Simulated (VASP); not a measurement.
# Si12N16F (a cell with a defect) in VASP: notebook

Si12N16F (a cell with a defect) is run at these levels: PBE, r2SCANh; tasks: single point.

All numbers are computed with VASP 6.6.1; they aren't measurements. Logs are shortened: lines on timing, memory, paths and dates and some standing lists are left out, and cuts for length are marked.

### 1 The cell of the first run

The cell holds a defect, 29 atoms: a = 7.663 Å, b = 7.663 Å, c = 5.852 Å, α = 90.00°, β = 90.00°, γ = 120.00°.

### 2 Single point, PBE

INCAR reads:

```
SYSTEM = Si12N16F
ALGO = Normal
EDIFF = 1E-6
ENCUT = 520
GGA = PE
GGA_COMPAT = .False.
ISIF = 2
ISMEAR = -1
LASPH = .True.
LCHARG = .False.
LREAL = .False.
LWAVE = .False.
NBANDS = 88
NELECT = 136.0
NELM = 120
PREC = Accurate
SIGMA = 0.01
```

KPOINTS reads:

```
k-points
0
Gamma
  1 1 1
  0 0 0
```

POSCAR reads:

```
Si12N16F
1.0
    7.6633883341      0.0000000029      0.0000000000
   -3.8316941696      6.6366889750      0.0000000000
    0.0000000000      0.0000000000      5.8522780000
Si N F
12 16 1
Direct
    0.2312957176      0.8268953896      0.3716272464
    0.4177043172      0.2385621919      0.1210633067
    0.8397258122      0.6399816844      0.1214661109
    0.1771057688      0.4054981406      0.3708038419
    0.5905207536      0.7729257134      0.3699529791
    0.7718747477      0.1872780639      0.1210445737
    0.2313023699      0.8270908794      0.8704540365
    0.4050889365      0.2301170794      0.6210345669
    0.8260206672      0.5962727707      0.6212031316
    0.1770752683      0.4053814503      0.8712275549
    0.5903874165      0.7728021863      0.8718045215
    0.7715715539      0.1772549139      0.6210404922
    0.3306605943      0.6671306786      0.3797473293
    0.6785813875      0.3529143883      0.1210348790
    0.9700708035      0.6653570505      0.3771427880
    0.3216421310      0.9708567381      0.1210395937
    0.6230067172      0.6707170087      0.1208481198
    0.3301777372      0.2950579942      0.3714059771
    0.0376690373      0.3367683262      0.1209921530
    0.7033990230      0.0381922020      0.3693641548
    0.3304467362      0.6670904813      0.8621488918
    0.6659893360      0.3345580911      0.6213243324
    0.9699207771      0.6669507929      0.8654778388
    0.2969838402      0.9687494213      0.6209573825
    0.6758590868      0.7134609216      0.6208531734
    0.3299685378      0.2948092831      0.8706938508
    0.0349459147      0.3251939415      0.6210332977
    0.7036483945      0.0380964639      0.8727110126
   -0.0341307327     -0.0828746952      0.1237349816
```

Potentials or basis: VASP PAW PBE potentials, release 64 (Si, N, F).

Launch:

```bash
cat potpaw_PBE.64/Si/POTCAR potpaw_PBE.64/N/POTCAR potpaw_PBE.64/F/POTCAR > POTCAR
mpirun -np 1 vasp_gam > vasp.out
```

OUTCAR:

```text
SYSTEM = Si12N16F
   EDIFF = 1E-6
   ENCUT = 520
   GGA = PE
   ISIF = 2
   ISMEAR = -1
   LASPH = .True.
   LREAL = .False.
   NELECT = 136.0
   NELM = 120
   PREC = Accurate

 ion  position               nearest neighbor table
   1  0.231  0.827  0.372-  13 1.74  24 1.74  15 1.75  16 1.76   7 2.92   7 2.93   5 2.98   3 2.98
                             4 3.04   8 3.06   9 3.07   2 3.10
   2  0.418  0.239  0.121-  14 1.74  18 1.75  26 1.75  16 1.80   8 2.93   8 2.93   6 2.93  10 3.09
                             4 3.09   7 3.10   1 3.10
   3  0.840  0.640  0.121-  23 1.75  15 1.76  17 1.79  29 1.84  14 1.91   9 2.94   9 2.94   5 2.96
                            11 2.96   1 2.98   7 2.99
   4  0.177  0.405  0.371-  19 1.73  27 1.74  13 1.75  18 1.76  10 2.92  10 2.93   5 3.01   1 3.04
                             8 3.06   6 3.06  12 3.07   2 3.09
   5  0.591  0.773  0.370-  17 1.73  13 1.74  25 1.76  20 1.77  11 2.92  11 2.94   3 2.96   1 2.98
                             4 3.01  12 3.06   9 3.11   6 3.12
   6  0.772  0.187  0.121-  14 1.74  20 1.76  28 1.76  19 1.77  12 2.93  12 2.93   2 2.93  10 3.06
                             4 3.06   5 3.12  11 3.12
   7  0.231  0.827  0.870-  21 1.74  24 1.74  23 1.75  16 1.76   1 2.92   1 2.93  11 2.98   3 2.99
                            10 3.05   8 3.05   9 3.07   2 3.10
   8  0.405  0.230  0.621-  18 1.73  26 1.73  22 1.74  24 1.74   2 2.93   2 2.93  12 3.03   9 3.04
                             7 3.05   1 3.06  10 3.06   4 3.06
   9  0.826  0.596  0.621-  15 1.72  23 1.72  22 1.75  25 1.78   3 2.94   3 2.94  12 3.02   8 3.04
[... 8 lines left out ...]
  14  0.679  0.353  0.121-   2 1.74   6 1.74   3 1.91
  15  0.970  0.665  0.377-   9 1.72   1 1.75   3 1.76
  16  0.322  0.971  0.121-   7 1.76   1 1.76   2 1.80
  17  0.623  0.671  0.121-  11 1.73   5 1.73   3 1.79
  18  0.330  0.295  0.371-   8 1.73   2 1.75   4 1.76
[... 8 lines left out ...]
  27  0.035  0.325  0.621-  10 1.74   4 1.74  12 1.75
  28  0.704  0.038  0.873-  12 1.74   6 1.76  11 1.77
  29  0.966  0.917  0.124-   3 1.84

  LATTYP: Found a hexagonal cell.
 ALAT       =     7.6633883341
 C/A-ratio  =     0.7636671593

  Lattice vectors:

 A1 = (   7.6633883341,   0.0000000029,   0.0000000000)
 A2 = (  -3.8316941696,   6.6366889750,   0.0000000000)
 A3 = (   0.0000000000,   0.0000000000,   5.8522780000)

Analysis of symmetry for initial positions (statically):
=====================================================================
 Subroutine PRICEL returns:
 Original cell was already a primitive cell.

 Routine SETGRP: Setting up the symmetry group for a
 hexagonal supercell.

 Subroutine GETGRP returns: Found  1 space group operations
 (whereof  1 operations were pure point group operations)
 out of a pool of 24 trial point group operations.

[... 152 lines left out ...]
   POTIM  = 0.5000    time-step for ionic-motion
   TEBEG  =    0.0;   TEEND  =   0.0 temperature during run
   PSTRESS=    0.0 pullay stress
   NELECT =     136.0000    total number of electrons
   NUPDOWN=      -1.0000    fix difference up-down
   EMIN   =  10.00;   EMAX   =-10.00  energy-range for DOS
   EFERMI =   0.00;   METHOD = LEGACY
   ISMEAR =    -1;   SIGMA  =   0.01  broadening in eV -4-tet -1-fermi 0-gaus
   EFERMI_NEDOS =   21; number of points for ismear=-14 and -15
   IALGO  =     38    algorithm
   IMIX   =      4    mixing-type and parameters
     AMIX     =   0.40;   BMIX     =  1.00
     AMIX_MAG =   1.60;   BMIX_MAG =  1.00
  volume/ion in A,a.u.               =      10.26        69.26
  Fermi-wavevector in a.u.,A,eV,Ry     =   1.260923  2.382800 21.632283  1.589928
  Thomas-Fermi vector in A             =   2.394409
   LORBIT       =      0    0 simple, 1 ext, 2 COOP (PROOUT), +10 PAW based schemes
   GGA     = PE    functional components
   LHFCALC =     F    Hartree Fock is set to
   AEXX    =    0.0000 exact exchange contribution
   IVDW    =     0    specifies the selected vdW correction
   LEPSILON=     F    determine dielectric tensor
   LRPA    =     F    only Hartree local field effects (RPA)
 non-spin polarized calculation
  energy-cutoff  :      520.00
  volume of cell :      297.64
 maximum number of plane-waves:      3980
 NGX is ok and might be reduce to    60
   NGX = 29   NGY = 29   NGZ = 21

 number of electron     136.0000008 magnetization

 Free energy of the ion-electron system (eV)
  ---------------------------------------------------
  ext. energy  EPLUGINS =         0.00000000
  ---------------------------------------------------
  free energy    TOTEN  =      -220.06227230 eV

  energy without entropy =     -220.06227230  energy(sigma->0) =     -220.06227230

 E-fermi :   7.1066     XC(G=0): -10.9376

 val. band max:        6.8537269759   @ k =   0.0000   0.0000   0.0000
 cond. band min:      10.8843796847   @ k =   0.0000   0.0000   0.0000
 fundamental gap:      4.0306527087
 Fermi energy:         7.1065994327

 k-point     1 :       0.0000    0.0000    0.0000
  band No.  band energies     occupation
      1     -15.2871      2.00000
      2     -11.2950      2.00000
      3      -9.9355      2.00000
      4      -9.8852      2.00000
      5      -9.2939      2.00000
      6      -9.2168      2.00000
[... 72 lines left out ...]
     79      12.8145      0.00000
     80      13.7372      0.00000
 [bands above 80 left out]

------------------------ aborting loop because EDIFF is reached ----------------------------------------

  FORCE on cell =-STRESS in cart. coord.  units (eV):
  Direction    XX          YY          ZZ          XY          YZ          ZX
  --------------------------------------------------------------------------------------
  -------------------------------------------------------------------------------------
  Total        9.5559905     -3.7172995     32.1284436      1.6202585     -0.0376965      0.0192320
  in kB       51.4385888    -20.0097143    172.9430139      8.7216300     -0.2029149      0.1035231
  external PRESSURE =      68.1239628 kB  Pullay stress =       0.0000000 kB

 VOLUME and BASIS-vectors are now :
 -----------------------------------------------------------------------------
  energy-cutoff  :      520.00
  volume of cell :      297.64
      direct lattice vectors                 reciprocal lattice vectors
     7.663388334  0.000000003  0.000000000     0.130490581  0.075338772  0.000000000
    -3.831694170  6.636688975  0.000000000    -0.000000000  0.150677545  0.000000000
     0.000000000  0.000000000  5.852278000     0.000000000  0.000000000  0.170873632

 POSITION                                       TOTAL-FORCE (eV/Angst)
 -----------------------------------------------------------------------------------
     -1.39590      5.48785      2.17487         0.004012      0.001804      0.007121
      2.28693      1.58326      0.70850        -0.017700     -0.004546      0.000511
      3.98293      4.24736      0.71085         0.001623     -0.088041     -0.000762
     -0.19651      2.69117      2.17005        -0.002279     -0.007787      0.002310
      1.56377      5.12967      2.16507        -0.001879      0.002220      0.006336
      5.19758      1.24291      0.70839         0.018164     -0.007082     -0.000273
[... 21 lines left out ...]
      5.24636      0.25283      5.10735        -0.002315      0.000987      0.001518
      3.88769      6.08668      0.72413        -0.007282      0.081653     -0.002932
 -----------------------------------------------------------------------------------
    total drift:                               -0.000359      0.000151     -0.001124

  FREE ENERGIE OF THE ION-ELECTRON SYSTEM (eV)
  ---------------------------------------------------
  free  energy   TOTEN  =      -220.0622723011 eV

  energy  without entropy=     -220.0622723011  energy(sigma->0) =     -220.06227230
```

Run time: 75 s. Hardware: 1 thread of Intel Xeon 8481C, shared host; peak memory 0.4 GiB.

What came out:

| Item | Value |
| --- | --- |
| Free energy | -220.0623 eV |
| Largest force | 0.088 eV/Å |

Forces in eV/Å, atoms in the order of the input:
```
Si   0.004  0.002  0.007
Si  -0.018 -0.005  0.001
Si   0.002 -0.088 -0.001
Si  -0.002 -0.008  0.002
Si  -0.002  0.002  0.006
Si   0.018 -0.007  0.000
Si   0.003  0.002 -0.007
Si  -0.008 -0.005  0.000
Si   0.003  0.002  0.000
Si  -0.002 -0.007 -0.002
Si  -0.001  0.003 -0.006
Si   0.012  0.001  0.000
N   -0.001 -0.002  0.000
N    0.000  0.001  0.000
N   -0.004  0.007 -0.001
N   -0.005 -0.001  0.000
N    0.015  0.015  0.001
N    0.003  0.000  0.002
N   -0.002 -0.001  0.000
N   -0.002  0.001 -0.001
N    0.000 -0.002  0.001
N   -0.003 -0.001  0.000
N   -0.002  0.005 -0.001
N   -0.002  0.002  0.000
N    0.002 -0.001  0.001
N    0.003  0.000 -0.002
N   -0.001  0.002  0.000
N   -0.002  0.001  0.002
F   -0.007  0.082 -0.003
```

Caveat: the k points lie up to 1.07 Å⁻¹ apart, too coarse for converged energies, forces and pressures; the cell carries a net charge on a neutralising background, which shifts energy and pressure; the cell is charged against a uniform background, so pressure and absolute levels hang on convention.

### 3 Single point, PBE

INCAR reads:

```
SYSTEM = Si12N16F
PREC = Accurate ; ENCUT = 520
EDIFF = 1E-6 ; ISMEAR = -1
SIGMA = 0.01 ; LREAL = .FALSE.
LASPH = .TRUE. ; NELM = 120
ALGO = Normal ; ISIF = 2
LWAVE = .FALSE. ; LCHARG = .FALSE.
GGA = PE ; NBANDS = 88
NELECT = 136.0 ; GGA_COMPAT = .FALSE.
```

KPOINTS reads:

```
regular mesh
0
G
  1 1 1
  0 0 0
```

POSCAR reads:

```
Si12N16F
1.0
    7.6633883300      0.0000000000      0.0000000000
   -3.8316941700      6.6366889800      0.0000000000
    0.0000000000      0.0000000000      5.8522780000
Si N F
12 16 1
Direct
    0.2311696084      0.8263306511      0.3791879669
    0.4051314350      0.2298882817      0.1297863350
    0.8259338459      0.5960553528      0.1293216149
    0.1770654052      0.4051550281      0.3800607338
    0.5904954627      0.7727021223      0.3812697336
    0.7715827912      0.1769235747      0.1297816646
    0.2311587773      0.8269061581      0.8803938230
    0.4176975277      0.2381982249      0.6297047157
    0.8394692415      0.6395356369      0.6285344014
    0.1770281004      0.4048797121      0.8796345988
    0.5901290091      0.7723729290      0.8793676891
    0.7718143906      0.1869776287      0.6297852821
    0.3306868795      0.6667525543      0.3712781110
    0.6660693266      0.3343302390      0.1289419753
    0.9701167351      0.6635902568      0.3731635456
    0.2969113106      0.9684604508      0.1300279971
    0.6757675171      0.7132140316      0.1303947268
    0.3304310478      0.2949871187      0.3794212890
    0.0349770698      0.3245667681      0.1297799562
    0.7029611295      0.0379472279      0.3814851653
    0.3301003202      0.6666835744      0.8889482110
    0.6785704480      0.3526326591      0.6298352708
    0.9696461887      0.6682914259      0.8848201462
    0.3215919276      0.9705435221      0.6297999809
    0.6228577780      0.6703872680      0.6304132941
    0.3298395878      0.2942914357      0.8800638058
    0.0376282204      0.3362260472      0.6299203524
    0.7037339581      0.0376802357      0.8781107730
   -0.0343903326     -0.0833018350     -0.3781346132
```

Potentials or basis: VASP PAW PBE potentials, release 64 (Si, N, F).

Launch:

```bash
cat potpaw_PBE.64/Si/POTCAR potpaw_PBE.64/N/POTCAR potpaw_PBE.64/F/POTCAR > POTCAR
mpirun -np 1 vasp_gam > vasp.out
```

It took 84 s on 1 thread of Intel Xeon 8481C, shared host; peak memory 0.4 GiB.

The run converged. Its results:

| Property | Result |
| --- | --- |
| Free energy | -220.0619 eV |
| Largest force | 0.086 eV/Å |

Forces in eV/Å, atoms in the order of the input:
```
Si   0.002  0.015 -0.006
Si   0.000 -0.019  0.000
Si   0.007  0.002 -0.002
Si   0.003 -0.005  0.000
Si  -0.003  0.006 -0.012
Si   0.003 -0.001  0.000
Si   0.003  0.015  0.007
Si  -0.022 -0.005  0.000
Si   0.016 -0.075  0.003
Si   0.001 -0.008 -0.002
Si   0.001  0.005  0.010
Si   0.023 -0.016 -0.001
N    0.000 -0.003  0.001
N   -0.007 -0.006  0.000
N   -0.007  0.000  0.005
N   -0.001 -0.001  0.000
N    0.001 -0.004 -0.004
N    0.001  0.002 -0.005
N   -0.014  0.007  0.002
N    0.001  0.004  0.002
N   -0.001 -0.004 -0.004
N   -0.001  0.001 -0.001
N    0.003 -0.007  0.002
N   -0.008 -0.010 -0.001
N    0.013  0.011 -0.004
N    0.000  0.003  0.005
N   -0.010  0.007  0.000
N   -0.001  0.003 -0.001
F   -0.005  0.085  0.007
```

Levels at points of the mesh, in eV from the Fermi level:
| k point | band 64 | band 65 | band 66 | band 67 | band 68 | band 69 | band 70 | band 71 | band 72 | band 73 |
| --- | --- | --- | --- | --- | --- | --- | --- | --- | --- | --- |
| (0.00, 0.00, 0.00) | -1.11 | -0.93 | -0.77 | -0.66 | -0.27 | 3.77 | 4.13 | 4.21 | 4.25 | 4.37 |

Caveat: the k points lie up to 1.07 Å⁻¹ apart, too coarse for converged energies, forces and pressures; the cell carries a net charge on a neutralising background, which shifts energy and pressure; the cell is charged against a uniform background, so pressure and absolute levels hang on convention.

### 4 Single point, r2SCANh

POSCAR reads:

```
Si12N16F
1.0
    7.6633883300      0.0000000000      0.0000000000
   -3.8316941700      6.6366889800      0.0000000000
    0.0000000000      0.0000000000      5.8522780000
Si N F
12 16 1
Direct
    0.2283440900      0.8242818900      0.3709886000
    0.4023059100      0.2278395200      0.1215869700
    0.8231083200      0.5940065900      0.1211222500
    0.1742398800      0.4031062700      0.3718613700
    0.5876699400      0.7706533600      0.3730703700
    0.7687572700      0.1748748100      0.1215823000
    0.2283332600      0.8248574000      0.8721944600
    0.4148720100      0.2361494600      0.6215053500
    0.8366437200      0.6374868800      0.6203350400
    0.1742025800      0.4028309500      0.8714352300
    0.5873034900      0.7703241700      0.8711683200
    0.7689888700      0.1849288700      0.6215859200
    0.3278613600      0.6647037900      0.3630787500
    0.6632438000      0.3322814800      0.1207426100
    0.9672912100      0.6615415000      0.3649641800
    0.2940857900      0.9664116900      0.1218286300
    0.6729420000      0.7111652700      0.1221953600
    0.3276055300      0.2929383600      0.3712219200
    0.0321515500      0.3225180100      0.1215805900
    0.7001356100      0.0358984700      0.3732858000
    0.3272748000      0.6646348100      0.8807488500
    0.6757449300      0.3505839000      0.6216359100
    0.9668206700      0.6662426700      0.8766207800
    0.3187664100      0.9684947600      0.6216006200
    0.6200322600      0.6683385100      0.6222139300
    0.3270140700      0.2922426800      0.8718644400
    0.0348027000      0.3341772900      0.6217209900
    0.7009084400      0.0356314800      0.8699114100
   -0.0372158500     -0.0853506000      0.6136660200
```

INCAR.step1 reads:

```
PREC = Accurate
ENCUT = 580
EDIFF = 1E-5
ISMEAR = -1
SIGMA = 0.01
LREAL = F
LASPH = T
NELM = 120
ALGO = Normal
ISIF = 2
LWAVE = T
GGA = PE
NELECT = 136.0
NBANDS = 88
GGA_COMPAT = F
```

INCAR.step2 reads:

```
PREC = Accurate
ENCUT = 580
EDIFF = 1E-6
ISMEAR = -1
SIGMA = 0.01
LREAL = F
LASPH = T
NELM = 120
ALGO = Normal
ISIF = 2
LWAVE = F
LCHARG = T
METAGGA = R2SCAN
LHFCALC = T
AEXX = 0.1
LMIXTAU = T
PRECFOCK = Fast
LELF = T
LVHAR = T
ISTART = 1
NELECT = 136.0
NBANDS = 88
GGA_COMPAT = F
```

KPOINTS reads:

```
Automatic mesh
0
Gamma
  1 1 1
```

Launch:

```bash
cat potpaw_PBE.64/Si/POTCAR potpaw_PBE.64/N/POTCAR potpaw_PBE.64/F/POTCAR > POTCAR
cp INCAR.step1 INCAR
mpirun -np 1 vasp_gam > vasp.out
cp INCAR.step2 INCAR
mpirun -np 1 vasp_gam > vasp.out
```

It took 3.6 min on 1 thread of Intel Xeon 8481C, shared host; peak memory 0.51 GiB.

The run converged. Its results:

```yaml
Free_energy: -300.4231 eV
Largest_force: 0.373 eV/Å
```

Forces in eV/Å, atoms in the order of the input:
```
Si   0.007 -0.040 -0.021
Si   0.021 -0.075  0.000
Si   0.034  0.004 -0.001
Si   0.029 -0.027  0.012
Si  -0.058 -0.026  0.020
Si   0.027  0.036  0.000
Si   0.000 -0.035  0.016
Si  -0.017 -0.055 -0.001
Si   0.007  0.060  0.005
Si   0.023 -0.030 -0.014
Si  -0.046 -0.023 -0.027
Si   0.097  0.039 -0.003
N    0.015  0.013  0.033
N    0.002 -0.020  0.004
N   -0.114  0.099  0.019
N    0.022 -0.029  0.000
N   -0.061 -0.033 -0.002
N    0.058  0.012 -0.014
N   -0.016  0.068  0.002
N   -0.010  0.034 -0.007
N    0.016  0.011 -0.034
N   -0.047 -0.202 -0.001
N   -0.083  0.064 -0.013
N   -0.144 -0.100 -0.001
N    0.151  0.341 -0.010
N    0.056  0.018  0.013
N    0.035  0.032 -0.001
N   -0.019  0.034  0.009
F    0.014 -0.172  0.018
```

Levels at points of the mesh, in eV from the Fermi level:
```
           k point  band 64  band 65  band 66  band 67  band 68  band 69  band 70  band 71  band 72  band 73
(0.00, 0.00, 0.00)    -1.20    -1.03    -0.79    -0.72    -0.31     5.32     5.64     5.67     5.74     5.86
```

Caveat: the k points lie up to 1.07 Å⁻¹ apart, too coarse for converged energies, forces and pressures; the cell carries a net charge on a neutralising background, which shifts energy and pressure; the cell is charged against a uniform background, so pressure and absolute levels hang on convention; the PAW data sets were made with another functional, which shifts forces and pressure a little.
